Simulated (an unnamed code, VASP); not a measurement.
**One calculation of InSe, two programs**

The input INCAR:

```
PREC = Accurate
ENCUT = 520
EDIFF = 1E-7
ISMEAR = 0
SIGMA = 0.2
LREAL = F
LASPH = T
NELM = 60
ALGO = Normal
ISIF = 2
LWAVE = F
LCHARG = F
GGA = PE
NBANDS = 27
```

KPOINTS

```
regular mesh
0
Gamma
  6 6 6
```

File POSCAR:

```
InSe
1.0
    0.0000000000     -2.9634847124     -2.9634847124
   -2.9634847124      0.0000000000     -2.9634847124
    2.9634847124      2.9634847124     -5.9269694247
In Se
2 2
Direct
    1.0000000000      1.0000000000      0.0000000000
    0.5000000000      0.5000000000      0.5000000000
    0.2500000000      0.2500000000      0.2500000000
    0.7500000000      0.7500000000      0.7500000000
```

Input for the unnamed code:

```yaml
crystal:
  lattice:
    - [0.0, -2.9634847124, -2.9634847124]
    - [-2.9634847124, 0.0, -2.9634847124]
    - [2.9634847124, 2.9634847124, -5.9269694247]
  atoms:
    - { symbol: In, position: [1.0, 1.0, 0.0] }
    - { symbol: In, position: [0.5, 0.5, 0.5] }
    - { symbol: Se, position: [0.25, 0.25, 0.25] }
    - { symbol: Se, position: [0.75, 0.75, 0.75] }
basis:
  ecutwfc: 420
kpoints:
  mp_grid: { grid: [6, 6, 6] }
hamiltonian:
  xc: pbe
scf:
  occupations: { method: gaussian, width: 0.2 }
  lower_state_search: "off"
output:
  forces: true
  stress: true
  eigenvalues: true
```

Alike in both runs: task single point; functional PBE; k mesh 6 × 6 × 6; occupations gaussian, width 0.2 eV; no spin polarisation.

|  | VASP | unnamed code |
| --- | --- | --- |
| version | VASP 6.6.1 | unnamed code |
| potentials or method | VASP PAW PBE potentials, release 64 (In_d, Se) | scalar-relativistic, plane waves, PAW |
| plane-wave cutoff (eV) | 520 | 420 |
| valence electrons in the cell | 38 | 58 |

```tsv
	VASP	unnamed code	unnamed code less VASP
gap on the k mesh at the Fermi level (eV)	none	none	-
pressure (GPa)	0.2	0.2	-0.01
```

A gap of «none» marks a metal or a gap that the smearing closes. The functional is the same, so the differences come from potentials, cutoffs and numerics. VASP's potentials hold 38 valence electrons a cell and the unnamed code's 58, so a difference there can come from the potentials and not from the codes.

How long it took:

- unnamed code: 14 s of wall time on 1 thread of an Intel Xeon Platinum 8259CL (Skylake/Cascade Lake), started by `dft run input.yaml --threads 1 --pin off --max-ram 3072MiB --backend cpu --events-out ev --progress --plain --runs-dir out`.

Each run was timed once on a shared host, so it is rough. A time includes anything else that the run computed. The unnamed code was a development build. These times show the scale of the cost.
